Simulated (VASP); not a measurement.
A run of VASP 6.6.1 is set up as follows.

INCAR

```
PREC = Accurate ; ENCUT = 400
EDIFF = 1E-6 ; ISMEAR = 0
SIGMA = 0.02 ; LREAL = F
LASPH = T ; NELM = 120
ALGO = Normal ; ISIF = 2
LWAVE = F ; LCHARG = F
LDIPOL = T ; IDIPOL = 3
DIPOL = 0.5 0.5 0.500 ; GGA = PE
IVDW = 12 ; NBANDS = 16
GGA_COMPAT = F ; NELMDL = -8
```

File KPOINTS:

```
regular mesh
0
Gamma
  9 9 1
```

The input POSCAR:

```
GaAs
1.0
    3.7730000000      0.0000000000      0.0000000000
   -1.8865000000      3.2675138485      0.0000000000
    0.0000000000      0.0000000000     28.0000000000
Ga As
1 1
Direct
    0.3333333333      0.6666666667      0.5178571429
    0.6666666667      0.3333333333      0.4821428571
```

Potentials or basis: VASP PAW PBE potentials, release 64 (Ga_d, As).

Run with:

```sh
$ cat potpaw_PBE.64/Ga_d/POTCAR potpaw_PBE.64/As/POTCAR > POTCAR
$ mpirun -np 1 vasp_std > vasp.out
```

**Question.** Predict the dispersion energy per atom.

**Answer.** -0.151 eV.

**Question.** Predict the largest force.

**Answer.** 1.181 eV/Å.

**Question.** Predict the band gap on the k mesh.

**Answer.** 0.06 eV (least direct gap 0.60 eV).

Forces in eV/Å, atoms in the order of the input:
```
Ga   0.000  0.000 -1.181
As   0.000  0.000  1.181
```

Caveat: semilocal functionals underestimate gaps, and a narrow one can read as zero.

Cost: the PBE+D3(BJ) single point behind this (2 atoms in its input) needed 1.9 min of wall time on one MPI rank of Intel Xeon 8481C. The host was shared with other jobs.
